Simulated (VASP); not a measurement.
**SiC: single point with PBE0**

Crystal: SiC.

```
Si C
1.0
     0.00000    2.17805    2.17805
     2.17805    0.00000    2.17805
     2.17805    2.17805    0.00000
Si C
1 1
Direct
  0.25000 0.25000 0.25000
  0.00000 0.00000 0.00000
```

| Property | Result |
| --- | --- |
| Program | VASP 6.6.1 |
| Task | single point |
| Functional | PBE0 |
| Potentials or basis | VASP PAW PBE potentials, release 64 (Si, C) |
| Cutoff | 640 eV |
| k mesh | 8 × 8 × 8 |
| Occupations | gaussian, width 0.01 eV |
| Spin | no spin polarisation |
| Dipole correction | no |
| Grid for exact exchange (PRECFOCK) | Normal |
| Second try | timeout |
| Further INCAR settings | ALGO = Normal; EDIFF = 1e-06; NBANDS = 11 |
| Share of exact exchange | 0.25 |

The pressure is -1.9 GPa and the band gap on the k mesh is 2.96 eV (least direct gap 6.48 eV).

Levels at points of the mesh, in eV from the valence-band top:
| k point | band 1 | band 2 | band 3 | band 4 | band 5 | band 6 | band 7 | band 8 |
| --- | --- | --- | --- | --- | --- | --- | --- | --- |
| (0.00, 0.00, 0.00) | -17.05 | 0.00 | 0.00 | 0.00 | 8.30 | 9.35 | 9.35 | 9.35 |
| (0.50, 0.00, 0.00) | -13.19 | -9.41 | -1.16 | -1.16 | 7.40 | 9.24 | 9.24 | 12.34 |
| (0.50, 0.50, 0.00) | -11.63 | -8.59 | -3.51 | -3.51 | 2.96 | 6.12 | 16.74 | 16.74 |

Run time: 4.4 min on 8 MPI ranks on Intel(R) Xeon(R) Platinum 8488C (Sapphire Rapids), with other jobs on the host, peak memory 0.17 GiB a rank.

Caveat: the PAW data sets were made with another functional, which shifts forces and pressure a little. A k mesh can miss the band edges.
